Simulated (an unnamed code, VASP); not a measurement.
## In3F in VASP and in the unnamed code

File INCAR:

```
SYSTEM = In3F
PREC = Accurate
ENCUT = 520
EDIFF = 1E-7
ISMEAR = 0
SIGMA = 0.1
LREAL = .False.
LASPH = .True.
NELM = 150
ALGO = Normal
ISIF = 2
LWAVE = .False.
LCHARG = .False.
ISPIN = 2
MAGMOM = 0 0 0 0 0 0 1 1
LORBIT = 11
GGA = PE
NBANDS = 60
```

Contents of KPOINTS:

```
Automatic mesh
0
Gamma
  3 3 3
  0 0 0
```

POSCAR

```
In3F
1.0
    3.4576223914      1.9962592184      4.6140097824
   -3.4576223914      1.9962592184      4.6140097824
    0.0000000000     -3.9925184369      4.6140097824
In F
6 2
Direct
    0.5528875189      0.2500000000      0.9471124811
    0.2500000000      0.9471124811      0.5528875189
    0.9471124811      0.5528875189      0.2500000000
    0.4471124811      0.7500000000      0.0528875189
    0.7500000000      0.0528875189      0.4471124811
    0.0528875189      0.4471124811      0.7500000000
    0.5000000000      0.5000000000      0.5000000000
    0.0000000000      0.0000000000      0.0000000000
```

Input for the unnamed code:

```yaml
crystal:
  lattice:
    - [3.4576223914, 1.9962592184, 4.6140097824]
    - [-3.4576223914, 1.9962592184, 4.6140097824]
    - [0.0, -3.9925184369, 4.6140097824]
  atoms:
    - { symbol: In, position: [0.5528875189, 0.25, 0.9471124811] }
    - { symbol: In, position: [0.25, 0.9471124811, 0.5528875189] }
    - { symbol: In, position: [0.9471124811, 0.5528875189, 0.25] }
    - { symbol: In, position: [0.4471124811, 0.75, 0.0528875189] }
    - { symbol: In, position: [0.75, 0.0528875189, 0.4471124811] }
    - { symbol: In, position: [0.0528875189, 0.4471124811, 0.75] }
    - { symbol: F, position: [0.5, 0.5, 0.5], spin: 1.0 }
    - { symbol: F, position: [0.0, 0.0, 0.0], spin: 1.0 }
basis:
  ecutwfc: 420
kpoints:
  mp_grid: { grid: [3, 3, 3] }
hamiltonian:
  xc: pbe
scf:
  occupations: { method: gaussian, width: 0.1 }
  lower_state_search: "off"
output:
  forces: true
  stress: true
  eigenvalues: true
  populations: true
magnetization:
  spin_polarized: true
```

Change from the starting cell: species swapped into the ScF3 type (R-3c, No. 167).

Alike in both runs: task single point; functional PBE; k mesh 3 × 3 × 3; occupations gaussian, width 0.1 eV; collinear spin.

|  | VASP | unnamed code |
| --- | --- | --- |
| version | VASP 6.6.1 | unnamed code |
| potentials or method | VASP PAW PBE potentials, release 64 (In_d, F) | scalar-relativistic, plane waves, PAW |
| plane-wave cutoff (eV) | 520 | 420 |
| valence electrons in the cell | 92 | 92 |

```csv
,VASP,unnamed code,unnamed code less VASP
gap on the k mesh at the Fermi level (eV),none,none,-
pressure (GPa),0.0,0.0,+0.08
"traceless stress, the component that is largest in VASP (GPa)",-0.08,-0.07,+0.009
rms of the force components (eV/Å),0.006,0.007,+0.0012
net moment per atom (μB),0.00,0.00,0.000
```

Atom by atom the forces differ by 0.001 eV/Å (rms over components). A gap of «none» marks a metal or a gap that the smearing closes. The unnamed code's warnings: seeded moment not kept.

The k mesh is coarse, so the values compare programs but aren't converged.

Time and hardware:

|  | VASP | unnamed code |
| --- | --- | --- |
| wall time | not given | 16 s |
| run on | 1 core | 1 thread |
| processor | AMD EPYC 9R45 (Zen 5) | Arm Neoverse V1 |
| launch command | `mpirun -np 1 vasp_std > vasp.out` | `dft run input.yaml --threads 1 --pin off --max-ram 2560MiB --backend cpu --events-out ev --progress --plain --runs-dir out` |

Each run was timed once on a shared host, so it is rough. A time includes anything else that the run computed. The unnamed code was a development build. These times show the scale of the cost.
